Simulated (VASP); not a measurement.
Here is a VASP 6.6.1 calculation.

File INCAR:

```
ALGO     = Normal         # electronic algorithm
EDIFF    = 1E-6           # SCF threshold, eV
ENCUT    = 520            # plane-wave cutoff, eV
GGA      = PE             # functional
ISIF     = 2              # what is computed and relaxed
ISMEAR   = 0              # smearing method
ISPIN    = 2              # spin polarisation
LASPH    = T              # aspherical terms in the spheres
LCHARG   = F              # write CHGCAR
LMAXMIX  = 4              # l up to which the mixer works
LORBIT   = 11             # projections on sites
LREAL    = Auto         
LWAVE    = F              # write WAVECAR
MAGMOM   = 0 0 0 0 0 0 1 0 0 0 0 0 0 0 0 0 0 0 0 0 0 0 0 # initial moments
NBANDS   = 111            # bands
NELECT   = 181.0        
NELM     = 150            # most SCF steps
PREC     = Accurate       # precision mode
SIGMA    = 0.02           # smearing width, eV
```

File KPOINTS:

```
k-points
0
Gamma
  2 2 2
```

File POSCAR:

```
Ti7O16
1.0
   -4.5900000000     -4.5900000000      0.0000000000
    4.5900000000     -4.5900000000      0.0000000000
    0.0000000000      0.0000000000      5.9200000000
Ti O
7 16
Direct
    0.4979664828      0.4966800260      0.0138088311
   -0.0175992131      0.5005807891      0.2503184568
    0.4992543057      0.5035540144      0.4841874195
    0.0112350942      0.5002985148      0.7505868519
    0.0331376577      0.0010662781      0.0049093767
    0.0005968073      0.0001392876      0.4939040135
    0.4778542954     -0.0001824922      0.7326491614
    0.1908641167      0.4996984782      0.0099998714
   -0.0123536730      0.1973552401      0.2504220959
    0.8041029186      0.4997052752     -0.0045785518
   -0.0122836354      0.8031996322      0.2495828691
    0.1912460149      0.5005296820      0.4968075983
    0.0062430645      0.2003353015      0.7549367800
    0.8048162868      0.5006036086      0.5096306304
    0.0060874888      0.8002424017      0.7558872800
    0.7231345323      0.0000139887     -0.0591864482
    0.5042993529      0.6895227768      0.2514572084
    0.3047157745      0.0005540152     -0.0057932000
    0.5041248681      0.3108419759      0.2533244992
    0.7113095479     -0.0008252259      0.5416367050
    0.4915461462      0.6975623555      0.7546834224
    0.2839939065     -0.0006138710      0.5090993128
    0.4919898596      0.3018755474      0.7544248161
```

Potentials or basis: VASP PAW PBE potentials, release 64 (Ti_sv, O).

Command:

```sh
$ cat potpaw_PBE.64/Ti_sv/POTCAR potpaw_PBE.64/O/POTCAR > POTCAR
$ mpirun -np 1 vasp_std > vasp.out
```

Question: Estimate the largest force.

Answer: 0.116 eV/Å.

Question: Estimate the site moments.

Answer: Ti -0.02, -0.01, -0.03, -0.04, -0.07 (each value once); O +0.04, +0.03, +0.18, +0.02, +0.19, +0.89, +0.09, +0.08, +0.43, +0.12, +0.11 (each value once) μB.

Question: Estimate the net moment.

Answer: 2.75 μB per cell.

Forces in eV/Å, atoms in the order of the input:
```
Ti   0.000  0.005 -0.068
Ti  -0.009 -0.018 -0.017
Ti  -0.012  0.001  0.100
Ti   0.012  0.011  0.004
Ti   0.038  0.053  0.009
Ti   0.008  0.012  0.010
Ti  -0.020 -0.020  0.002
O   -0.013 -0.017  0.016
O    0.007 -0.008 -0.014
O    0.026  0.024 -0.024
O   -0.009  0.006 -0.011
O   -0.027 -0.027 -0.012
O   -0.014  0.006  0.002
O    0.026  0.023  0.027
O    0.006 -0.017  0.001
O   -0.002  0.003  0.018
O    0.080 -0.082 -0.016
O   -0.037 -0.032  0.027
O   -0.075  0.075 -0.001
O    0.011  0.008 -0.016
O    0.014 -0.006  0.008
O   -0.008 -0.005 -0.047
O   -0.001  0.007  0.002
```

Caveat: the k points lie up to 0.53 Å⁻¹ apart; the cell carries a net charge on a neutralising background, which shifts energy and pressure.

Cost: the PBE single point behind this (23 atoms in its input) took 22 min (wall time) on one MPI rank of virtual AMD Turin. The host was shared with other jobs.
